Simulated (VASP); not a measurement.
# K15LiCl16 (a cell with a defect) in VASP: electric field gradients with PBE

Aim: the electric field gradients of K15LiCl16 (a cell with a defect) with PBE.

All numbers are computed with VASP 6.6.1; they aren't measurements. Logs are shortened: lines on timing, memory, paths and dates and some standing lists are left out, and cuts for length are marked.

## (1) The cell of the first run

The cell holds a defect, 32 atoms: a = 10.859 Å, b = 10.859 Å, c = 10.859 Å, α = 60.00°, β = 60.00°, γ = 60.00°.

## (2) Electric field gradients, PBE

The input, INCAR:

```
ALGO = Normal
EDIFF = 1E-8
ENCUT = 520
GGA = PE
ISIF = 2
ISMEAR = -1
LASPH = T
LCHARG = F
LEFG = T
LREAL = Auto
LWAVE = F
NBANDS = 147
NELM = 100
PREC = Accurate
SIGMA = 0.01
```

The input, KPOINTS:

```
k-points
0
Gamma
  2 2 2
```

The input, POSCAR:

```
K15LiCl16
1.0
    0.0000000000      7.6783920000      7.6783920000
    7.6783920000      0.0000000000      7.6783920000
    7.6783920000      7.6783920000      0.0000000000
Li K Cl
1 15 16
Direct
    0.0000000000      0.0000000000      0.0000000000
    0.5000000000      0.0000000000      0.0000000000
    0.0000000000      0.5000000000      0.0000000000
    0.0000000000      0.0000000000      0.5000000000
    0.2500000000      0.2500000000      0.2500000000
    0.5000000000      0.5000000000      0.0000000000
    0.5000000000      0.0000000000      0.5000000000
    0.7500000000      0.2500000000      0.2500000000
    0.0000000000      0.5000000000      0.5000000000
    0.2500000000      0.7500000000      0.2500000000
    0.2500000000      0.2500000000      0.7500000000
    0.5000000000      0.5000000000      0.5000000000
    0.7500000000      0.7500000000      0.2500000000
    0.7500000000      0.2500000000      0.7500000000
    0.2500000000      0.7500000000      0.7500000000
    0.7500000000      0.7500000000      0.7500000000
    0.1250000000      0.1250000000      0.1250000000
    0.6250000000      0.1250000000      0.1250000000
    0.1250000000      0.6250000000      0.1250000000
    0.1250000000      0.1250000000      0.6250000000
    0.3750000000      0.3750000000      0.3750000000
    0.6250000000      0.6250000000      0.1250000000
    0.6250000000      0.1250000000      0.6250000000
    0.8750000000      0.3750000000      0.3750000000
    0.1250000000      0.6250000000      0.6250000000
    0.3750000000      0.8750000000      0.3750000000
    0.3750000000      0.3750000000      0.8750000000
    0.6250000000      0.6250000000      0.6250000000
    0.8750000000      0.8750000000      0.3750000000
    0.8750000000      0.3750000000      0.8750000000
    0.3750000000      0.8750000000      0.8750000000
    0.8750000000      0.8750000000      0.8750000000
```

Potentials or basis: VASP PAW PBE potentials, release 64 (Li_sv, K_sv, Cl).

Command:

```
$ cat potpaw_PBE.64/Li_sv/POTCAR potpaw_PBE.64/K_sv/POTCAR potpaw_PBE.64/Cl/POTCAR > POTCAR
$ mpirun -np 1 vasp_std > vasp.out
```

OUTCAR:

```text
EDIFF = 1E-8
   ENCUT = 520
   GGA = PE
   ISIF = 2
   ISMEAR = -1
   LASPH = T
   LREAL = Auto
   NELM = 100
   PREC = Accurate

 ion  position               nearest neighbor table
   1  0.000  0.000  0.000-
   2  0.500  0.000  0.000-
   3  0.000  0.500  0.000-
   4  0.000  0.000  0.500-
   5  0.250  0.250  0.250-
   6  0.500  0.500  0.000-
[... 24 lines left out ...]
  31  0.375  0.875  0.875-
  32  0.875  0.875  0.875-

  LATTYP: Found a face centered cubic cell.
 ALAT       =    15.3567840000

  Lattice vectors:

 A1 = (   0.0000000000,   7.6783920000,   7.6783920000)
 A2 = (   7.6783920000,   0.0000000000,   7.6783920000)
 A3 = (   7.6783920000,   7.6783920000,   0.0000000000)

Analysis of symmetry for initial positions (statically):
=====================================================================
 Subroutine PRICEL returns:
 Original cell was already a primitive cell.

 Routine SETGRP: Setting up the symmetry group for a
 face centered cubic supercell.

 Subroutine GETGRP returns: Found 48 space group operations
 (whereof 48 operations were pure point group operations)
 out of a pool of 48 trial point group operations.

The static configuration has the point symmetry O_h .

Analysis of symmetry for dynamics (positions and initial velocities):
=====================================================================
 Subroutine PRICEL returns:
 Original cell was already a primitive cell.

 Routine SETGRP: Setting up the symmetry group for a
 face centered cubic supercell.

 Subroutine GETGRP returns: Found 48 space group operations
 (whereof 48 operations were pure point group operations)
 out of a pool of 48 trial point group operations.

The dynamic configuration has the point symmetry O_h .

 Subroutine INISYM returns: Found 48 space group operations
 (whereof 48 operations are pure point group operations),
 and found     1 'primitive' translations

[... 604 lines left out ...]
    136       6.1660      0.00000
    137       6.1883      0.00000
 [bands above 137 left out]

------------------------ aborting loop because EDIFF is reached ----------------------------------------

  FORCE on cell =-STRESS in cart. coord.  units (eV):
  Direction    XX          YY          ZZ          XY          YZ          ZX
  --------------------------------------------------------------------------------------
  -------------------------------------------------------------------------------------
  Total       -2.3578350     -2.3578350     -2.3578350      0.0000000      0.0000000      0.0000000
  in kB       -4.1723733     -4.1723733     -4.1723733      0.0000000      0.0000000      0.0000000
  external PRESSURE =      -4.1723733 kB  Pullay stress =       0.0000000 kB

 VOLUME and BASIS-vectors are now :
 -----------------------------------------------------------------------------
  energy-cutoff  :      520.00
  volume of cell :      905.40
      direct lattice vectors                 reciprocal lattice vectors
     0.000000000  7.678392000  7.678392000    -0.065117801  0.065117801  0.065117801
     7.678392000  0.000000000  7.678392000     0.065117801 -0.065117801  0.065117801
     7.678392000  7.678392000  0.000000000     0.065117801  0.065117801 -0.065117801

 POSITION                                       TOTAL-FORCE (eV/Angst)
 -----------------------------------------------------------------------------------
      0.00000      0.00000      0.00000         0.000000     -0.000000      0.000000
      0.00000      3.83920      3.83920         0.000000     -0.000000      0.000000
      3.83920      0.00000      3.83920         0.000000     -0.000000      0.000000
      3.83920      3.83920      0.00000         0.000000     -0.000000      0.000000
      3.83920      3.83920      3.83920         0.000000     -0.000000      0.000000
      3.83920      3.83920      7.67839         0.000000     -0.000000      0.000000
[... 24 lines left out ...]
     13.43719      9.59799      9.59799         0.105134     -0.105134     -0.105134
     13.43719     13.43719     13.43719         0.105134      0.105134      0.105134
 -----------------------------------------------------------------------------------
    total drift:                                0.000000      0.000000      0.000000

  FREE ENERGIE OF THE ION-ELECTRON SYSTEM (eV)
  ---------------------------------------------------
  free  energy   TOTEN  =      -106.1288330096 eV

  energy  without entropy=     -106.1288330096  energy(sigma->0) =     -106.12883301

 Electric field gradients (V/A^2)
---------------------------------------------------------------------
 ion       V_xx      V_yy      V_zz      V_xy      V_xz      V_yz
---------------------------------------------------------------------
   1       0.000     0.000     0.000     0.002     0.002     0.002
   2       0.184    -0.092    -0.092    -0.000    -0.000    -0.033
   3      -0.092     0.184    -0.092    -0.000    -0.033    -0.000
   4      -0.092    -0.092     0.184    -0.033    -0.000    -0.000
   5       0.000     0.000    -0.000     0.000     0.000     0.000
   6      -0.092    -0.092     0.184     0.034     0.000     0.000
[... 24 lines left out ...]
  31      -0.000     0.000     0.000    -5.922    -5.922     5.920
  32       0.000     0.000     0.000     5.920     5.920     5.920
---------------------------------------------------------------------

 Electric field gradients after diagonalization (V/A^2)
 (convention: |V_zz| > |V_xx| > |V_yy|)
----------------------------------------------------------------------
 ion       V_xx      V_yy      V_zz     asymmetry (V_yy - V_xx)/ V_zz
----------------------------------------------------------------------
   1      -0.002    -0.002     0.004       0.000
   2      -0.125    -0.059     0.184       0.363
   3      -0.125    -0.059     0.184       0.363
   4      -0.125    -0.059     0.184       0.363
   5      -0.000    -0.000     0.000       0.000
   6      -0.126    -0.058     0.184       0.371
[... 24 lines left out ...]
  31      -5.922    -5.920    11.842       0.000
  32      -5.920    -5.920    11.840       0.000
----------------------------------------------------------------------

           NMR quadrupolar parameters

 Cq : quadrupolar parameter    Cq=e*Q*V_zz/h
 eta: asymmetry parameters     (V_yy - V_xx)/ V_zz
 Q  : nuclear electric quadrupole moment in mb (millibarn)
----------------------------------------------------------------------
 ion       Cq(MHz)       eta       Q (mb)
----------------------------------------------------------------------
   1       0.000       0.000       1.000
   2       0.000       0.363       1.000
   3       0.000       0.363       1.000
   4       0.000       0.363       1.000
   5       0.000       0.000       1.000
   6       0.000       0.371       1.000
[... 24 lines left out ...]
  31       0.029       0.000       1.000
  32       0.029       0.000       1.000
----------------------------------------------------------------------
```

OSZICAR:

```text
N       E                     dE             d eps       ncg     rms          rms(c)
DAV:   1     0.213728033376E+04    0.21373E+04   -0.11395E+05   882   0.153E+03
DAV:   2     0.932773736949E+02   -0.20440E+04   -0.20044E+04  1107   0.405E+02
DAV:   3    -0.103565838916E+03   -0.19684E+03   -0.19642E+03  1100   0.111E+02
DAV:   4    -0.110703907667E+03   -0.71381E+01   -0.71113E+01  1348   0.235E+01
[... 12 lines left out ...]
DAV:  17    -0.106128833042E+03    0.23426E-06   -0.80161E-07  1092   0.187E-03    0.241E-03
DAV:  18    -0.106128832941E+03    0.10152E-06   -0.13064E-07  1052   0.772E-04    0.104E-03
DAV:  19    -0.106128832985E+03   -0.43714E-07   -0.45375E-08   812   0.562E-04    0.407E-04
DAV:  20    -0.106128833015E+03   -0.30668E-07   -0.83485E-09   676   0.265E-04    0.480E-04
DAV:  21    -0.106128833010E+03    0.56280E-08   -0.24908E-09   612   0.154E-04
   1 F= -.10612883E+03 E0= -.10612883E+03  d E =0.000000E+00
```

Wall time 28 min (1 thread of Intel Xeon Platinum 8488C (Sapphire Rapids), shared host); peak memory 1.2 GiB.

What came out:

| Quantity | Value |
| --- | --- |
| Free energy | -106.1288 eV |
| Largest force | 0.182 eV/Å |
| Band gap on the k mesh | 4.51 eV |
| Largest electric field gradient by atom | Li +0.0; K +0.2, -0.0, -1.1 (each value once); Cl +11.8, +0.3 (each value once) V/Å² |

Forces in eV/Å, atoms in the order of the input:
```
Li   0.000  0.000  0.000
K    0.000  0.000  0.000
K    0.000  0.000  0.000
K    0.000  0.000  0.000
K    0.000  0.000  0.000
K    0.000  0.000  0.000
K    0.000  0.000  0.000
K   -0.041  0.000  0.000
K    0.000  0.000  0.000
K    0.000 -0.041  0.000
K    0.000  0.000 -0.041
K    0.000  0.000  0.000
K    0.000  0.000  0.041
K    0.000  0.041  0.000
K    0.041  0.000  0.000
K    0.000  0.000  0.000
Cl  -0.105 -0.105 -0.105
Cl  -0.105  0.105  0.105
Cl   0.105 -0.105  0.105
Cl   0.105  0.105 -0.105
Cl  -0.004 -0.004 -0.004
Cl  -0.004 -0.004  0.004
Cl  -0.004  0.004 -0.004
Cl  -0.004  0.004  0.004
Cl   0.004 -0.004 -0.004
Cl   0.004 -0.004  0.004
Cl   0.004  0.004 -0.004
Cl   0.004  0.004  0.004
Cl  -0.105 -0.105  0.105
Cl  -0.105  0.105 -0.105
Cl   0.105 -0.105 -0.105
Cl   0.105  0.105  0.105
```

Electric field gradients, principal values (V/Å²):
| atom | least | middle | greatest (by size) |
| --- | --- | --- | --- |
| 1 Li | -0.002 | -0.002 | 0.004 |
| 2 K | -0.059 | -0.125 | 0.184 |
| 3 K | -0.059 | -0.125 | 0.184 |
| 4 K | -0.059 | -0.125 | 0.184 |
| 5 K | 0.000 | 0.000 | 0.000 |
| 6 K | -0.058 | -0.126 | 0.184 |
| 7 K | -0.058 | -0.126 | 0.184 |
| 8 K | 0.537 | 0.537 | -1.075 |
| 9 K | -0.058 | -0.126 | 0.184 |
| 10 K | 0.537 | 0.537 | -1.075 |
| 11 K | 0.537 | 0.537 | -1.075 |
| 12 K | 0.000 | 0.000 | 0.000 |
| 13 K | 0.537 | 0.537 | -1.075 |
| 14 K | 0.537 | 0.537 | -1.075 |
| 15 K | 0.537 | 0.537 | -1.075 |
| 16 K | 0.000 | 0.000 | 0.000 |
| 17 Cl | -5.920 | -5.920 | 11.840 |
| 18 Cl | -5.920 | -5.922 | 11.842 |
| 19 Cl | -5.920 | -5.922 | 11.842 |
| 20 Cl | -5.920 | -5.922 | 11.842 |
| 21 Cl | -0.145 | -0.145 | 0.291 |
| 22 Cl | -0.145 | -0.147 | 0.293 |
| 23 Cl | -0.145 | -0.147 | 0.293 |
| 24 Cl | -0.145 | -0.147 | 0.293 |
| 25 Cl | -0.145 | -0.147 | 0.293 |
| 26 Cl | -0.145 | -0.147 | 0.293 |
| 27 Cl | -0.145 | -0.147 | 0.293 |
| 28 Cl | -0.145 | -0.145 | 0.291 |
| 29 Cl | -5.920 | -5.922 | 11.842 |
| 30 Cl | -5.920 | -5.922 | 11.842 |
| 31 Cl | -5.920 | -5.922 | 11.842 |
| 32 Cl | -5.920 | -5.920 | 11.840 |

Caveat: the cutoff is under 1.25 times the usual one of these potentials, so pressure, stress and relaxed cells hold a basis-set (Pulay) error; without QUAD_EFG the Cq values of the log hold for a quadrupole moment of 1 mb, not for the nuclei.
